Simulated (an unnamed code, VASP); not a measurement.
## TaCl3F in VASP and in the unnamed code

```
CELL_PARAMETERS angstrom
3.70953 0.00000 0.00000
-1.85476 3.21255 0.00000
0.00000 0.00000 17.97449
ATOMIC_POSITIONS crystal
Ta 0.00000 0.00000 0.00000
Ta 0.00000 0.00000 0.50000
Cl 0.66667 0.33333 0.92369
Cl 0.33333 0.66667 0.42369
Cl 0.33333 0.66667 0.07631
Cl 0.66667 0.33333 0.57631
Cl 0.00000 0.00000 0.75000
Cl 0.00000 0.00000 0.25000
F 0.33333 0.66667 0.25000
F 0.66667 0.33333 0.75000
```

Change from the starting cell: species swapped into the YTiO3 type (P6_3/mmc, No. 194).

Alike in both runs: functional PBE; k mesh 3 × 3 × 1; occupations gaussian, width 0.15 eV; no spin polarisation.

The unnamed code relaxed the structure, and its values are those at the end. VASP's run is a single point on that final structure, the one shown.

|  | VASP | unnamed code |
| --- | --- | --- |
| version | VASP 6.6.1 | unnamed code |
| potentials or method | VASP PAW PBE potentials, release 64 (Ta_pv, Cl, F), cutoff 600 eV | scalar-relativistic, plane waves, PAW |
| valence electrons in the cell | 78 | 82 |

The unnamed code gave:

```
gap on the k mesh at the Fermi level (eV) : none
pressure (GPa)                            : 0.2
rms of the force components (eV/Å)        : 0.006
```

**Question.** Which values does VASP return?

**Answer.** gap on the k mesh at the Fermi level (eV): none; pressure (GPa): 0.2; rms of the force components (eV/Å): 0.001.

A gap of «none» marks a metal or a gap that the smearing closes. The functional is the same, so the differences come from potentials, cutoffs and numerics. VASP's potentials hold 78 valence electrons a cell and the unnamed code's 82, so a difference there can come from the potentials and not from the codes.

The k mesh is coarse, so the values compare programs but aren't converged. Spin-orbit coupling is off throughout.

How long it took:

|  | VASP | unnamed code |
| --- | --- | --- |
| wall time | not given | 42 s |
| run on | 1 core | 1 thread |
| processor | AMD EPYC 9R45 (Zen 5) | Arm Neoverse V1 |
| launch command | `mpirun -np 1 vasp_std > vasp.out` | `dft run input.yaml --threads 1 --pin off --max-ram 2560MiB --backend cpu --events-out ev --progress --plain --runs-dir out` |

Each run was timed once on a host shared with other jobs, which can slow it. The unnamed code's time covers its whole relaxation, of 12 steps. The unnamed code was a development build.
